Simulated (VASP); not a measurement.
# MnHg (P4/mmm) in VASP: single point with PBE

Aim: the single point of MnHg with PBE.

All numbers are computed with VASP 6.6.1; they aren't measurements. Logs are shortened: lines on timing, memory, paths and dates and some standing lists are left out, and cuts for length are marked.

### Step 1. The cell of the first run

It takes space group P4/mmm (No. 123, tetragonal). Conventional cell: a = 3.288 Å, b = 3.288 Å, c = 3.313 Å, α = 90.00°, β = 90.00°, γ = 90.00°. Within 3.8 Å of Mn (site symmetry 4/mmm) lie 8 Hg at 2.85 Å and 6 Mn at 3.29 to 3.31 Å. Within 3.8 Å of Hg (site symmetry 4/mmm) lie 8 Mn at 2.85 Å and 6 Hg at 3.29 to 3.31 Å.

### Step 2. Single point, PBE

The input, INCAR:

```
SYSTEM = MnHg
PREC = Accurate
ENCUT = 520
EDIFF = 1E-6
ISMEAR = -1
SIGMA = 0.05
LREAL = .FALSE.
LASPH = .TRUE.
NELM = 80
ALGO = Normal
ISIF = 2
LWAVE = .FALSE.
LCHARG = .FALSE.
GGA = PE
NBANDS = 33
```

The input, KPOINTS:

```
Automatic mesh
0
G
  8 11 8
  0 0 0
```

The input, POSCAR:

```
MnHg
1.0
    3.2880000000      3.2880000000      0.0000000000
    0.0000000000      0.0000000000      3.3130000000
    3.2880000000     -3.2880000000      0.0000000000
Mn Hg
2 2
Direct
    0.5000000000      0.5000000000      0.0000000000
    0.0000000000      0.5000000000      0.5000000000
    0.0000000000      0.0000000000      0.0000000000
    0.5000000000      0.0000000000      0.5000000000
```

Potentials or basis: VASP PAW PBE potentials, release 64 (Mn_pv, Hg).

The run is started by

```console
> cat potpaw_PBE.64/Mn_pv/POTCAR potpaw_PBE.64/Hg/POTCAR > POTCAR
> mpirun -np 1 vasp_std > vasp.out
```

OUTCAR:

```text
SYSTEM = MnHg
   PREC = Accurate
   ENCUT = 520
   EDIFF = 1E-6
   ISMEAR = -1
   LREAL = .FALSE.
   LASPH = .TRUE.
   NELM = 80
   ISIF = 2
   GGA = PE

 ion  position               nearest neighbor table
   1  0.500  0.500  0.000-   3 2.85   4 2.85   4 2.85   3 2.85   4 2.85   4 2.85   3 2.85   3 2.85

   2  0.000  0.500  0.500-   3 2.85   4 2.85   3 2.85   3 2.85   4 2.85   3 2.85   4 2.85   4 2.85

   3  0.000  0.000  0.000-   1 2.85   2 2.85   2 2.85   1 2.85   2 2.85   2 2.85   1 2.85   1 2.85
                             4 3.29   4 3.29   4 3.29   4 3.29
   4  0.500  0.000  0.500-   1 2.85   2 2.85   1 2.85   1 2.85   2 2.85   1 2.85   2 2.85   2 2.85
                             3 3.29   3 3.29   3 3.29   3 3.29

  LATTYP: Found a simple tetragonal cell.
 ALAT       =     4.6499341931
 C/A-ratio  =     0.7124832014

  Lattice vectors:

 A1 = (  -3.2880000000,  -3.2880000000,   0.0000000000)
 A2 = (   3.2880000000,  -3.2880000000,   0.0000000000)
 A3 = (   0.0000000000,   0.0000000000,   3.3130000000)

Analysis of symmetry for initial positions (statically):
=====================================================================
 Subroutine PRICEL returns following result:

  LATTYP: Found a simple tetragonal cell.
 ALAT       =     3.2880000000
 C/A-ratio  =     1.0076034063

  Lattice vectors:

 A1 = (   0.0000000000,  -3.2880000000,   0.0000000000)
 A2 = (   3.2880000000,   0.0000000000,   0.0000000000)
 A3 = (   0.0000000000,   0.0000000000,   3.3130000000)

   2 primitive cells build up your supercell.

 Routine SETGRP: Setting up the symmetry group for a
 simple tetragonal supercell.

 Subroutine GETGRP returns: Found 16 space group operations
 (whereof 16 operations were pure point group operations)
 out of a pool of 16 trial point group operations.

The static configuration has the point symmetry D_4h.

Analysis of symmetry for dynamics (positions and initial velocities):
=====================================================================
 Subroutine PRICEL returns following result:

  LATTYP: Found a simple tetragonal cell.
 ALAT       =     3.2880000000
 C/A-ratio  =     1.0076034063

  Lattice vectors:

 A1 = (   0.0000000000,  -3.2880000000,   0.0000000000)
 A2 = (   3.2880000000,   0.0000000000,   0.0000000000)
[... 105 lines left out ...]
   ISPIN  =      1    spin polarized calculation?
   LNONCOLLINEAR =      F non collinear calculations
   LSORBIT =      F    spin-orbit coupling
   LASPH  =      T    aspherical Exc in radial PAW
   ENCUT  =  520.0 eV  38.22 Ry    6.18 a.u.   8.65  6.16  8.65*2*pi/ulx,y,z
   NELM   =     80;   NELMIN=  2; NELMDL= -5     # of ELM steps
   EDIFF  = 0.1E-05   stopping-criterion for ELM
   LREAL  =      F    real-space projection
   EDIFFG = 0.1E-04   stopping-criterion for IOM
   NSW    =      0    number of steps for IOM
   IBRION =     -1    ionic relax: 0-MD 1-quasi-New 2-CG
   NFREE  =      0    steps in history (QN), initial steepest desc. (CG)
   ISIF   =      2    stress and relaxation
   ISYM   =      2    0-nonsym 1-usesym 2-fastsym
   POTIM  = 0.5000    time-step for ionic-motion
   TEBEG  =    0.0;   TEEND  =   0.0 temperature during run
   PSTRESS=    0.0 pullay stress
   NELECT =      50.0000    total number of electrons
   NUPDOWN=      -1.0000    fix difference up-down
   EMIN   =  10.00;   EMAX   =-10.00  energy-range for DOS
   EFERMI =   0.00;   METHOD = LEGACY
   ISMEAR =    -1;   SIGMA  =   0.05  broadening in eV -4-tet -1-fermi 0-gaus
   EFERMI_NEDOS =   21; number of points for ismear=-14 and -15
   IALGO  =     38    algorithm
   IMIX   =      4    mixing-type and parameters
     AMIX     =   0.40;   BMIX     =  1.00
     AMIX_MAG =   1.60;   BMIX_MAG =  1.00
  volume/ion in A,a.u.               =      17.91       120.85
  Fermi-wavevector in a.u.,A,eV,Ry     =   1.452200  2.744260 28.693127  2.108885
  Thomas-Fermi vector in A             =   2.569610
   LORBIT       =      0    0 simple, 1 ext, 2 COOP (PROOUT), +10 PAW based schemes
   GGA     = PE    functional components
   LHFCALC =     F    Hartree Fock is set to
   AEXX    =    0.0000 exact exchange contribution
   IVDW    =     0    specifies the selected vdW correction
   LEPSILON=     F    determine dielectric tensor
   LRPA    =     F    only Hartree local field effects (RPA)
 non-spin polarized calculation
  energy-cutoff  :      520.00
  volume of cell :       71.63
 maximum number of plane-waves:      1956
 NGX is ok and might be reduce to    36
   NGX = 17   NGY = 13   NGZ = 17

 number of electron      49.9999969 magnetization

 Free energy of the ion-electron system (eV)
  ---------------------------------------------------
  ext. energy  EPLUGINS =         0.00000000
  ---------------------------------------------------
  free energy    TOTEN  =       -14.20031038 eV

  energy without entropy =      -14.11461761  energy(sigma->0) =      -14.15746399

 E-fermi :   4.9159     XC(G=0): -11.8233

 val. band max:        4.9156964702   @ k =   0.3750   0.2727   0.0000
 cond. band min:       4.9164000936   @ k =   0.5000   0.2727   0.2500
 fundamental gap:      0.0007036234
 Fermi energy:         4.9159147719

 k-point     1 :       0.0000    0.0000    0.0000
  band No.  band energies     occupation
      1     -42.7491      2.00000
      2     -42.7491      2.00000
      3     -42.7330      2.00000
      4     -42.7316      2.00000
      5     -42.7316      2.00000
      6     -42.7301      2.00000
[... 853 lines left out ...]
     32       9.7437      0.00000
     33      10.5363      0.00000

 [... further k-points ...]

------------------------ aborting loop because EDIFF is reached ----------------------------------------

  FORCE on cell =-STRESS in cart. coord.  units (eV):
  Direction    XX          YY          ZZ          XY          YZ          ZX
  --------------------------------------------------------------------------------------
  -------------------------------------------------------------------------------------
  Total       -5.9310836     -5.9310836     -5.9693806      0.0000000      0.0000000     -0.0000000
  in kB     -132.6568197   -132.6568197   -133.5133836      0.0000000      0.0000000     -0.0000000
  external PRESSURE =    -132.9423410 kB  Pullay stress =       0.0000000 kB

 VOLUME and BASIS-vectors are now :
 -----------------------------------------------------------------------------
  energy-cutoff  :      520.00
  volume of cell :       71.63
      direct lattice vectors                 reciprocal lattice vectors
     3.288000000  3.288000000  0.000000000     0.152068127  0.152068127  0.000000000
     0.000000000  0.000000000  3.313000000     0.000000000  0.000000000  0.301841232
     3.288000000 -3.288000000  0.000000000     0.152068127 -0.152068127  0.000000000

 POSITION                                       TOTAL-FORCE (eV/Angst)
 -----------------------------------------------------------------------------------
      1.64400      1.64400      1.65650         0.000000     -0.000000     -0.000000
      1.64400     -1.64400      1.65650        -0.000000      0.000000     -0.000000
      0.00000      0.00000      0.00000         0.000000     -0.000000      0.000000
      3.28800      0.00000      0.00000        -0.000000     -0.000000      0.000000
 -----------------------------------------------------------------------------------
    total drift:                                0.000000     -0.000000      0.000000

  FREE ENERGIE OF THE ION-ELECTRON SYSTEM (eV)
  ---------------------------------------------------
  free  energy   TOTEN  =       -14.2003103780 eV

  energy  without entropy=      -14.1146176110  energy(sigma->0) =      -14.15746399
```

stdout:

```text
POSCAR found type information on POSCAR MnHg
 POSCAR found :  2 types and       4 ions
 scaLAPACK will be used
 LDA part: xc-table for (Slater+PW92), standard interpolation
 POSCAR, INCAR and KPOINTS ok, starting setup
 FFT: planning ... GRIDC
 FFT: planning ... GRID_SOFT
 FFT: planning ... GRID
 WAVECAR not read
 entering main loop
```

Wall time 2.8 min (1 thread of Intel Xeon Platinum 8259CL at 2.50GHz (Skylake/Cascade Lake), shared host); peak memory 0.31 GiB.

What came out:

```
Free energy            : -14.2003 eV
Pressure               : -13.3 GPa
Band gap on the k mesh : zero (bands 25 and 26 overlap by 0.82 eV)
```

Stress tensor (GPa, compression positive):
```
-13.27   0.00   0.00
  0.00 -13.27   0.00
  0.00   0.00 -13.35
```

Caveat: the cell stands under tension; spin-orbit coupling is left out, which moves the levels of the heavy elements; the run has no spin polarisation. Spin polarisation is off, so any magnetic state and its effect on volume and gap are missing.
